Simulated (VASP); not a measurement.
Crystal: SiBF.

```
Si B F
1.0
     2.25647    0.00000    0.00000
     0.00000    3.98397    0.00000
     0.00000    0.00000    4.11047
Si B F
1 1 1
Direct
  0.00000 0.50000 0.00000
  0.00000 0.00000 0.50000
  0.00000 0.00000 0.00000
```

The cell was generated, and may not be a known phase.

```yaml
Program: VASP 6.6.1
Task: relaxation of cell and atoms
Functional: PBE
Potentials_or_basis: VASP PAW PBE potentials, release 64 (Si, B_h, F_h)
Cutoff: 1350 eV
k_mesh: 8 × 4 × 4
Occupations: gaussian, width 0.1 eV
Spin: no spin polarisation
```

At the start: pressure -0.3 GPa; volume 12.32 Å³/atom.

Q: Where does the relaxation end?

A: Over 10 steps the energy falls by 3.5 meV/atom and the volume is 12.47 Å³/atom (+1.2 %); space group Pmmm (No. 47, to 0.1 Å) before and after.

Step by step:
| step | energy change (eV) | largest force (eV/Å) | pressure (GPa) | volume (Å³) |
| --- | --- | --- | --- | --- |
| 1 | 0.0000 | 0.0000 | -0.30 | 36.95 |
| 2 | -0.0067 | 0.0000 | 0.51 | 36.82 |
| 3 | -0.0069 | 0.0000 | 0.65 | 36.80 |
| 4 | -0.0069 | 0.0000 | 0.68 | 36.79 |
| 5 | -0.0082 | 0.0000 | 0.14 | 37.06 |
| 6 | -0.0086 | 0.0000 | -0.38 | 37.33 |
| 7 | -0.0096 | 0.0000 | -0.29 | 37.38 |
| 8 | -0.0103 | 0.0000 | -0.12 | 37.45 |
| 9 | -0.0103 | 0.0000 | -0.12 | 37.45 |
| 10 | -0.0106 | 0.0000 | 0.20 | 37.41 |

Final structure:
```
Si B F
1.0
     2.22007    0.00000    0.00000
     0.00000    3.95575    0.00000
     0.00000    0.00000    4.25931
Si B F
1 1 1
Direct
  0.00000 0.50000 0.00000
  0.00000 0.00000 0.50000
  0.00000 0.00000 0.00000
```

Caveat: the k points lie up to 0.40 Å⁻¹ apart in the final cell, too coarse for converged energies and pressures of a metal.

Cost: the PBE cell relaxation behind this (3 atoms in its input) took 5.8 min (wall time) on one MPI rank of Intel Xeon Platinum 8259CL (Skylake/Cascade Lake). Command: `mpirun -np 1 vasp_std > vasp.out`. The host was shared with other jobs.
